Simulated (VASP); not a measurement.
# Be5Se2S3 (an interface model) in VASP: further runs

The runs below take Be5Se2S3 (an interface model) through single point, with PBEsol, revPBE.

Program: VASP 6.6.1. These are calculated values, not measurements. Logs are shortened: lines on timing, memory, paths and dates and some standing lists are left out, and cuts for length are marked.

## (1) The cell of the first run

The cell holds layers of an interface, 20 atoms: a = 3.627 Å, b = 3.627 Å, c = 24.117 Å, α = 90.00°, β = 90.00°, γ = 90.00°.

## (2) Single point, PBEsol

INCAR reads:

```
SYSTEM = Be5Se2S3
ALGO = Normal
EDIFF = 1E-6
ENCUT = 520
GGA = PS
ISIF = 2
ISMEAR = -1
LASPH = .TRUE.
LCHARG = .FALSE.
LREAL = Auto
LWAVE = .FALSE.
NBANDS = 56
NELECT = 81.0
NELM = 100
PREC = Accurate
SIGMA = 0.05
```

KPOINTS reads:

```
k-points
0
G
  4 4 1
  0 0 0
```

POSCAR reads:

```
Be5Se2S3
1.0
    2.5644110000      2.5644110000      0.0000000000
   -2.5644110000      2.5644110000      0.0000000000
    0.0000000000      0.0000000000     24.1172790000
Be S Se
10 6 4
Direct
    0.0117140000      0.0014350000      0.0022210000
    0.9956440000      0.9687740000      0.1889690000
    0.9417320000      0.9976490000      0.3791140000
    0.9739260000      0.0107410000      0.5783580000
    0.9982710000      0.0013130000      0.7831660000
    0.5083380000      0.5198420000      0.0967870000
    0.4881290000      0.4695720000      0.2910500000
    0.5128720000      0.4905970000      0.4828380000
    0.5050920000      0.4958710000      0.6837680000
    0.4812320000      0.5174120000      0.8975860000
    0.4968140000      0.9881160000      0.0438970000
    0.4665170000      0.9960250000      0.2397250000
    0.5092550000      0.0140810000      0.4325690000
    0.9697880000      0.5128100000      0.1465360000
    0.9805680000      0.4995340000      0.3374360000
    0.9725710000      0.4515330000      0.5314400000
    0.4959040000      0.0300130000      0.6259950000
    0.5163880000      0.9861890000      0.8395840000
    0.0104850000      0.4919140000      0.7314120000
    0.9814870000      0.4736300000      0.9422870000
```

Potentials or basis: VASP PAW PBE potentials, release 64 (Be, S, Se).

Launch:

```console
cat potpaw_PBE.64/Be/POTCAR potpaw_PBE.64/S/POTCAR potpaw_PBE.64/Se/POTCAR > POTCAR
mpirun -np 1 vasp_std > vasp.out
```

OUTCAR:

```text
SYSTEM = Be5Se2S3
   EDIFF = 1E-6
   ENCUT = 520
   GGA = PS
   ISIF = 2
   ISMEAR = -1
   LASPH = .TRUE.
   LREAL = Auto
   NELECT = 81.0
   NELM = 100
   PREC = Accurate

 ion  position               nearest neighbor table
   1  0.012  0.001  0.002-  11 2.03  11 2.12  20 2.24  20 2.40
   2  0.996  0.969  0.189-  14 1.95  12 2.10  14 2.22  12 2.28
   3  0.942  0.998  0.379-  13 2.03  15 2.07  15 2.08  13 2.43
   4  0.974  0.011  0.578-  16 1.96  17 2.08  17 2.22  16 2.32
   5  0.998  0.001  0.783-  19 2.17  18 2.22  19 2.23  18 2.32
   6  0.508  0.520  0.097-  14 2.06  11 2.12  14 2.29  11 2.31
[... 12 lines left out ...]
  19  0.010  0.492  0.731-   9 2.13   9 2.16   5 2.17   5 2.23
  20  0.981  0.474  0.942-  10 2.11  10 2.12   1 2.24   1 2.40

  LATTYP: Found a simple tetragonal cell.
 ALAT       =     3.6266248157
 C/A-ratio  =     6.6500617587

  Lattice vectors:

 A1 = (   2.5644110000,   2.5644110000,   0.0000000000)
 A2 = (  -2.5644110000,   2.5644110000,   0.0000000000)
 A3 = (   0.0000000000,   0.0000000000,  24.1172790000)

Analysis of symmetry for initial positions (statically):
=====================================================================
 Subroutine PRICEL returns:
 Original cell was already a primitive cell.

 Routine SETGRP: Setting up the symmetry group for a
 simple tetragonal supercell.

 Subroutine GETGRP returns: Found  1 space group operations
 (whereof  1 operations were pure point group operations)
 out of a pool of 16 trial point group operations.

The static configuration has the point symmetry C_1 .

Analysis of symmetry for dynamics (positions and initial velocities):
=====================================================================
 Subroutine PRICEL returns:
 Original cell was already a primitive cell.

 Routine SETGRP: Setting up the symmetry group for a
 simple tetragonal supercell.

 Subroutine GETGRP returns: Found  1 space group operations
 (whereof  1 operations were pure point group operations)
 out of a pool of 16 trial point group operations.

The dynamic configuration has the point symmetry C_1 .

 Subroutine INISYM returns: Found  1 space group operations
 (whereof  1 operations are pure point group operations),
 and found     1 'primitive' translations

----------------------------------------------------------------------------------------

                                     Primitive cell

  volume of cell :     317.2003

  direct lattice vectors                    reciprocal lattice vectors
     2.564411000  2.564411000  0.000000000     0.194976546  0.194976546  0.000000000
    -2.564411000  2.564411000  0.000000000    -0.194976546  0.194976546  0.000000000
     0.000000000  0.000000000 24.117279000     0.000000000  0.000000000  0.041464047

  length of vectors
     3.626624816  3.626624816 24.117279000     0.275738476  0.275738476  0.041464047

  position of ions in fractional coordinates (direct lattice)
     0.011714000  0.001435000  0.002221000
     0.995644000  0.968774000  0.188969000
     0.941732000  0.997649000  0.379114000
     0.973926000  0.010741000  0.578358000
     0.998271000  0.001313000  0.783166000
     0.508338000  0.519842000  0.096787000
[... 12 lines left out ...]
     0.010485000  0.491914000  0.731412000
     0.981487000  0.473630000  0.942287000

  ion indices of the primitive-cell ions
   primitive index   ion index
                 1           1
                 2           2
                 3           3
                 4           4
                 5           5
                 6           6
[... 12 lines left out ...]
                19          19
                20          20

----------------------------------------------------------------------------------------

 KPOINTS: k-points

Automatic generation of k-mesh.
 Grid dimensions read from file:
 generate k-points for:    4    4    1

 Generating k-lattice:

  Cartesian coordinates                     Fractional coordinates (reciprocal lattice)
     0.048744137  0.048744137  0.000000000     0.250000000  0.000000000  0.000000000
    -0.048744137  0.048744137  0.000000000     0.000000000  0.250000000  0.000000000
     0.000000000  0.000000000  0.041464047     0.000000000  0.000000000  1.000000000

  Length of vectors
     0.068934619  0.068934619  0.041464047

  Shift w.r.t. Gamma in fractional coordinates (k-lattice)
     0.000000000  0.000000000  0.000000000

 Subroutine IBZKPT returns following result:
 ===========================================

 Found     10 irreducible k-points:

 Following reciprocal coordinates:
            Coordinates               Weight
  0.000000  0.000000  0.000000      1.000000
  0.250000  0.000000  0.000000      2.000000
  0.000000  0.250000  0.000000      2.000000
  0.500000  0.000000  0.000000      1.000000
  0.000000  0.500000  0.000000      1.000000
  0.250000  0.250000  0.000000      2.000000
 -0.250000  0.250000  0.000000      2.000000
  0.500000  0.250000  0.000000      2.000000
 -0.250000  0.500000  0.000000      2.000000
  0.500000  0.500000  0.000000      1.000000
   k-points           NKPTS =     10   k-points in BZ     NKDIM =     10   number of bands    NBANDS=     56
   number of dos      NEDOS =    301   number of ions     NIONS =     20
   total plane-waves  NPLWV = 141120
   dimension x,y,z NGX =    28 NGY =   28 NGZ =  180
   dimension x,y,z NGXF=    56 NGYF=   56 NGZF=  360
   ions per type =              10   6   4
   NGX,Y,Z   is equivalent  to a cutoff of  12.84, 12.84, 12.41 a.u.
   NGXF,Y,Z  is equivalent  to a cutoff of  25.67, 25.67, 24.82 a.u.
 SYSTEM =  Be5Se2S3
   PREC   = accura    normal or accurate (medium, high low for compatibility)
   ISTART =      0    job   : 0-new  1-cont  2-samecut
   ICHARG =      2    charge: 1-file 2-atom 10-const
   ISPIN  =      1    spin polarized calculation?
   LNONCOLLINEAR =      F non collinear calculations
   LSORBIT =      F    spin-orbit coupling
   LASPH  =      T    aspherical Exc in radial PAW
   ENCUT  =  520.0 eV  38.22 Ry    6.18 a.u.   6.74  6.74 44.84*2*pi/ulx,y,z
   NELM   =    100;   NELMIN=  2; NELMDL= -5     # of ELM steps
   EDIFF  = 0.1E-05   stopping-criterion for ELM
   LREAL  =      T    real-space projection
   EDIFFG = 0.1E-04   stopping-criterion for IOM
   NSW    =      0    number of steps for IOM
   IBRION =     -1    ionic relax: 0-MD 1-quasi-New 2-CG
   NFREE  =      0    steps in history (QN), initial steepest desc. (CG)
   ISIF   =      2    stress and relaxation
   ISYM   =      2    0-nonsym 1-usesym 2-fastsym
   POTIM  = 0.5000    time-step for ionic-motion
   TEBEG  =    0.0;   TEEND  =   0.0 temperature during run
   PSTRESS=    0.0 pullay stress
   NELECT =      81.0000    total number of electrons
   NUPDOWN=      -1.0000    fix difference up-down
   EMIN   =  10.00;   EMAX   =-10.00  energy-range for DOS
   EFERMI =   0.00;   METHOD = LEGACY
   ISMEAR =    -1;   SIGMA  =   0.05  broadening in eV -4-tet -1-fermi 0-gaus
   EFERMI_NEDOS =   21; number of points for ismear=-14 and -15
   IALGO  =     38    algorithm
   IMIX   =      4    mixing-type and parameters
     AMIX     =   0.40;   BMIX     =  1.00
     AMIX_MAG =   1.60;   BMIX_MAG =  1.00
  volume/ion in A,a.u.               =      15.86       107.03
  Fermi-wavevector in a.u.,A,eV,Ry     =   1.038625  1.962716 14.677166  1.078741
  Thomas-Fermi vector in A             =   2.173118
   LORBIT       =      0    0 simple, 1 ext, 2 COOP (PROOUT), +10 PAW based schemes
   GGA     = PS    functional components
   LHFCALC =     F    Hartree Fock is set to
   AEXX    =    0.0000 exact exchange contribution
   IVDW    =     0    specifies the selected vdW correction
   LEPSILON=     F    determine dielectric tensor
   LRPA    =     F    only Hartree local field effects (RPA)
 non-spin polarized calculation
  energy-cutoff  :      520.00
  volume of cell :      317.20
 maximum number of plane-waves:      8580
 NGX is ok and might be reduce to    28

 number of electron      80.9999999 magnetization

 Free energy of the ion-electron system (eV)
  ---------------------------------------------------
  ext. energy  EPLUGINS =         0.00000000
  ---------------------------------------------------
  free energy    TOTEN  =       -92.62366929 eV

  energy without entropy =      -92.59789858  energy(sigma->0) =      -92.61078393

 E-fermi :   6.8351     XC(G=0):  -9.7143

 val. band max:        6.7154890897   @ k =   0.5000   0.5000   0.0000
 cond. band min:       6.8412106925   @ k =   0.0000   0.2500   0.0000
 fundamental gap:      0.1257216029
 Fermi energy:         6.8351036169

 k-point     1 :       0.0000    0.0000    0.0000
  band No.  band energies     occupation
      1     -10.2469      2.00000
      2     -10.1151      2.00000
      3      -9.9852      2.00000
      4      -9.6441      2.00000
      5      -9.6310      2.00000
      6      -9.0358      2.00000
[... 44 lines left out ...]
     51       8.0452      0.00000
     52       8.2017      0.00000

 k-point     2 :       0.2500    0.0000    0.0000
  band No.  band energies     occupation
      1      -9.8551      2.00000
      2      -9.7452      2.00000
      3      -9.6174      2.00000
      4      -9.3441      2.00000
      5      -9.3281      2.00000
      6      -8.8552      2.00000
[... 44 lines left out ...]
     51       9.0370      0.00000
     52       9.3027      0.00000

 k-point     3 :       0.0000    0.2500    0.0000
  band No.  band energies     occupation
      1      -9.8598      2.00000
      2      -9.7459      2.00000
      3      -9.6189      2.00000
      4      -9.3504      2.00000
      5      -9.3300      2.00000
      6      -8.8523      2.00000
[... 44 lines left out ...]
     51       9.1756      0.00000
     52       9.2214      0.00000

 k-point     4 :       0.5000    0.0000    0.0000
  band No.  band energies     occupation
      1      -9.1751      2.00000
      2      -9.0266      2.00000
      3      -8.9860      2.00000
      4      -8.9235      2.00000
      5      -8.9076      2.00000
      6      -8.8826      2.00000
[... 44 lines left out ...]
     51       9.1060      0.00000
     52       9.2622      0.00000

 k-point     5 :       0.0000    0.5000    0.0000
  band No.  band energies     occupation
      1      -9.2001      2.00000
      2      -9.0361      2.00000
      3      -9.0194      2.00000
      4      -8.9731      2.00000
      5      -8.9251      2.00000
      6      -8.8570      2.00000
[... 44 lines left out ...]
     51       9.2114      0.00000
     52       9.3534      0.00000

 k-point     6 :       0.2500    0.2500    0.0000
  band No.  band energies     occupation
      1      -9.5010      2.00000
      2      -9.4103      2.00000
      3      -9.2868      2.00000
      4      -9.0754      2.00000
      5      -9.0539      2.00000
      6      -8.6823      2.00000
[... 44 lines left out ...]
     51       9.5000      0.00000
     52       9.6974      0.00000

 k-point     7 :      -0.2500    0.2500    0.0000
  band No.  band energies     occupation
      1      -9.5011      2.00000
      2      -9.4101      2.00000
      3      -9.2875      2.00000
      4      -9.0759      2.00000
      5      -9.0535      2.00000
      6      -8.6800      2.00000
[... 44 lines left out ...]
     51       9.5000      0.00000
     52       9.6441      0.00000

 k-point     8 :       0.5000    0.2500    0.0000
  band No.  band energies     occupation
      1      -8.9371      2.00000
      2      -8.8116      2.00000
      3      -8.7770      2.00000
      4      -8.7209      2.00000
      5      -8.6734      2.00000
      6      -8.6431      2.00000
[... 44 lines left out ...]
     51       9.2525      0.00000
     52       9.3827      0.00000

 k-point     9 :      -0.2500    0.5000    0.0000
  band No.  band energies     occupation
      1      -8.9505      2.00000
      2      -8.8178      2.00000
      3      -8.7804      2.00000
      4      -8.7481      2.00000
      5      -8.7219      2.00000
      6      -8.6331      2.00000
[... 44 lines left out ...]
     51       9.2242      0.00000
     52       9.3033      0.00000

 k-point    10 :       0.5000    0.5000    0.0000
  band No.  band energies     occupation
      1      -8.6632      2.00000
      2      -8.5629      2.00000
      3      -8.5308      2.00000
      4      -8.5228      2.00000
      5      -8.3737      2.00000
      6      -8.3645      2.00000
[... 44 lines left out ...]
     51       8.8807      0.00000
     52       8.9148      0.00000
 [bands above 52 left out]

------------------------ aborting loop because EDIFF is reached ----------------------------------------

  FORCE on cell =-STRESS in cart. coord.  units (eV):
  Direction    XX          YY          ZZ          XY          YZ          ZX
  --------------------------------------------------------------------------------------
  -------------------------------------------------------------------------------------
  Total        2.8928098      3.0617817      8.5959403      1.8474777     -0.2073914      0.0618494
  in kB       14.6115702     15.4650471     43.4180592      9.3316025     -1.0475333      0.3124008
  external PRESSURE =      24.4982255 kB  Pullay stress =       0.0000000 kB

 VOLUME and BASIS-vectors are now :
 -----------------------------------------------------------------------------
  energy-cutoff  :      520.00
  volume of cell :      317.20
      direct lattice vectors                 reciprocal lattice vectors
     2.564411000  2.564411000  0.000000000     0.194976546  0.194976546  0.000000000
    -2.564411000  2.564411000  0.000000000    -0.194976546  0.194976546  0.000000000
     0.000000000  0.000000000 24.117279000     0.000000000  0.000000000  0.041464047

 POSITION                                       TOTAL-FORCE (eV/Angst)
 -----------------------------------------------------------------------------------
      0.02636      0.03372      0.05356        -0.119508     -0.642205     -0.816110
      0.06891      5.03758      4.55742        -1.262058      0.667803      1.152209
     -0.14339      4.97337      9.14320         0.415725      0.605755      0.750821
      2.47000      2.52509     13.94842         1.293635     -0.336654     -0.276936
      2.55661      2.56334     18.88783         0.512745      0.013104      0.703494
     -0.02950      2.63668      2.33424        -0.238612     -0.644335     -0.288131
[... 12 lines left out ...]
     -1.23458      1.28836     17.63967        -0.411206      0.029219      0.474695
      1.30235      3.73152     22.72540        -0.129711      0.543266      1.424065
 -----------------------------------------------------------------------------------
    total drift:                                0.002659      0.004652     -0.015659

  FREE ENERGIE OF THE ION-ELECTRON SYSTEM (eV)
  ---------------------------------------------------
  free  energy   TOTEN  =       -92.6236692879 eV

  energy  without entropy=      -92.5978985780  energy(sigma->0) =      -92.61078393
```

It took 14 min on 1 thread of Intel Xeon 8259CL, shared host; peak memory 0.38 GiB.

Results:

```
Free energy   : -92.6237 eV
Largest force : 2.257 eV/Å
```

Forces on the atoms (eV/Å):
```
Be  -0.120 -0.642 -0.816
Be  -1.262  0.668  1.152
Be   0.416  0.606  0.751
Be   1.294 -0.337 -0.277
Be   0.513  0.013  0.703
Be  -0.239 -0.644 -0.288
Be  -0.494  0.124 -0.554
Be  -0.550 -0.312 -0.420
Be  -0.242  0.454 -0.912
Be   0.449 -0.246 -1.313
S   -0.040  0.559  1.062
S    0.637  0.126  0.187
S   -0.185 -1.168  0.274
S    1.467 -0.466 -1.175
S    0.196 -0.040 -0.527
S   -0.681  2.006 -0.779
Se   0.164 -1.201  1.213
Se  -0.782 -0.073 -0.179
Se  -0.411  0.029  0.475
Se  -0.130  0.543  1.424
```

Levels at points of the mesh, in eV from the Fermi level:
```
           k point  band 38  band 39  band 40  band 41  band 42  band 43
(0.00, 0.00, 0.00)    -3.42    -3.22    -2.95    -1.00    -0.68    -0.56
(0.50, 0.00, 0.00)    -3.89    -3.84    -3.62     0.95     1.00     1.06
(0.00, 0.50, 0.00)    -4.14    -4.02    -3.76     1.01     1.05     1.10
(0.50, 0.50, 0.00)    -5.73    -5.65    -5.57    -0.85    -0.41    -0.12
```

Caveat: the k points lie up to 0.43 Å⁻¹ apart, too coarse for converged energies and pressures of a metal; the cell carries a net charge on a neutralising background, which shifts energy and pressure; the cell is charged against a uniform background, so pressure and absolute levels hang on convention; the PAW data sets were made with another functional, which shifts forces and pressure a little; an odd number of electrons without spin polarisation forces a metal; a magnetic or distorted state may lie lower.

## (3) Single point, revPBE

INCAR reads:

```
SYSTEM = Be5Se2S3
PREC = Accurate ; ENCUT = 520
EDIFF = 1E-7 ; ISMEAR = 1
SIGMA = 0.05 ; LREAL = Auto
LASPH = .True. ; NELM = 60
ALGO = Normal ; ISIF = 2
LWAVE = .False. ; LCHARG = .False.
GGA = RE ; NBANDS = 56
```

KPOINTS reads:

```
Automatic mesh
0
Gamma
  4 4 1
  0 0 0
```

POSCAR is that of step 2.

Potentials or basis: VASP PAW PBE potentials, release 64 (Be, S, Se).

Launch:

```console
cat potpaw_PBE.64/Be/POTCAR potpaw_PBE.64/S/POTCAR potpaw_PBE.64/Se/POTCAR > POTCAR
mpirun -np 1 vasp_std > vasp.out
```

Wall time 14 min (1 thread of Intel Xeon 8259CL, shared host); peak memory 0.38 GiB.

Results (log left out):

```
Free energy            : -88.2502 eV
Pressure               : 2.0 GPa
Largest force          : 2.358 eV/Å
Band gap on the k mesh : 1.75 eV
```

Forces on the atoms (eV/Å):
```
Be  -0.135 -0.682 -1.242
Be  -1.344  0.704  1.398
Be   0.472  0.677  1.144
Be   1.338 -0.334 -0.225
Be   0.557  0.015  0.811
Be  -0.247 -0.714 -0.368
Be  -0.567  0.131 -0.598
Be  -0.584 -0.350 -0.358
Be  -0.271  0.477 -1.138
Be   0.487 -0.254 -1.543
S   -0.037  0.633  1.281
S    0.691  0.105  0.087
S   -0.177 -1.214  0.009
S    1.527 -0.461 -1.263
S    0.205 -0.080 -0.644
S   -0.699  2.082 -0.856
Se   0.178 -1.263  1.340
Se  -0.831 -0.062 -0.123
Se  -0.437  0.025  0.556
Se  -0.126  0.566  1.734
```

Stress tensor (GPa, compression positive):
```
 0.82  0.78  0.04
 0.78  0.91 -0.16
 0.04 -0.16  4.38
```

Levels at points of the mesh, in eV from the valence-band top:
| k point | band 38 | band 39 | band 40 | band 41 | band 42 | band 43 |
| --- | --- | --- | --- | --- | --- | --- |
| (0.00, 0.00, 0.00) | -0.40 | -0.23 | 0.00 | 1.75 | 2.25 | 2.56 |
| (0.50, 0.00, 0.00) | -1.06 | -0.70 | -0.61 | 3.40 | 3.63 | 3.88 |
| (0.00, 0.50, 0.00) | -1.15 | -1.04 | -0.72 | 3.51 | 3.62 | 3.89 |
| (0.50, 0.50, 0.00) | -2.69 | -2.63 | -2.50 | 2.14 | 2.46 | 2.88 |

Caveat: the k points lie up to 0.43 Å⁻¹ apart; the PAW data sets were made with another functional, which shifts forces and pressure a little.
